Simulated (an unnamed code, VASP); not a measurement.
## Two plane-wave programs on TaN

```xyz
2
Lattice="2.9380 0.0331 0.0000 -1.4404 2.5279 0.0000 0.0000 0.0000 2.8830" Properties=species:S:1:pos:R:3 pbc="T T T"
Ta    0.0191    1.6963    1.4415
N     0.0000    0.0000    0.0000
```

Change from the starting cell: strain +0.0225 x Voigt [0, 0, 0, 0, 0, 1], atoms carried along.

Alike in both runs: task single point; functional r2SCAN; k mesh 18 × 18 × 16; occupations gaussian, width 0.15 eV; no spin polarisation.

|  | VASP | unnamed code |
| --- | --- | --- |
| version | VASP 6.6.1 | unnamed code |
| potentials or method | VASP PAW PBE potentials, release 64 (Ta_pv, N) | scalar-relativistic, plane waves, PAW |
| plane-wave cutoff (eV) | 520 | 500 |
| valence electrons in the cell | 16 | 18 |

```csv
,VASP,unnamed code,unnamed code less VASP
gap on the k mesh at the Fermi level (eV),none,none,-
pressure (GPa),1.5,-0.1,-1.60
"traceless stress, the component that is largest in VASP (GPa)",-5.32,-5.32,-0.003
rms of the force components (eV/Å),0.019,0.017,-0.0016
```

VASP's potentials were made for PBE, not for r2SCAN. Atom by atom the forces differ by 0.002 eV/Å (rms over components). A gap of «none» marks a metal or a gap that the smearing closes. VASP's potentials hold 16 valence electrons a cell and the unnamed code's 18, so a difference there can come from the potentials and not from the codes.

Spin-orbit coupling is off throughout.

Time and hardware:

- unnamed code: 34 s of wall time on 1 thread of an Intel Xeon 6975P-C (Granite Rapids), started by `dft run input.yaml --threads 1 --pin off --max-ram 2560MiB --backend cpu --events-out ev --progress --plain --runs-dir out`.

Each run was timed once on a shared host, so it is rough. A run may also have computed things that aren't shown. The unnamed code was a development build. These times show the scale of the cost.
